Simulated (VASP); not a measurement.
Here is a VASP 6.6.1 calculation.

File INCAR:

```
PREC = Accurate
ENCUT = 500
EDIFF = 1E-6
ISMEAR = -1
SIGMA = 0.05
LREAL = False
LASPH = True
NELM = 120
ALGO = Normal
ISIF = 2
LWAVE = False
LCHARG = False
NBANDS = 12
GGA_COMPAT = False
```

File KPOINTS:

```
Automatic mesh
0
Gamma
  18 18 18
```

POSCAR

```
Nb
1.0
    0.0000000000      2.0698134313      2.0698134313
    2.0698134313      0.0000000000      2.0698134313
    2.0698134313      2.0698134313      0.0000000000
Nb
1
Direct
    0.0000000000      0.0000000000      0.0000000000
```

Potentials or basis: VASP PAW LDA potentials, release 64 (Nb_sv).

Run with:

```bash
$ cat potpaw_LDA.64/Nb_sv/POTCAR > POTCAR
$ mpirun -np 1 vasp_std > vasp.out
```

(1) Predict the pressure.

(2) What does it give for the band gap on the k mesh?

Answers

(1) -0.2 GPa.

(2) zero (an odd number of electrons rules out a gap without spin polarisation).

The LDA single point behind this took 23 s (wall time) on one MPI rank of Intel Xeon 8481C. The host was shared with other jobs, which can slow a run.
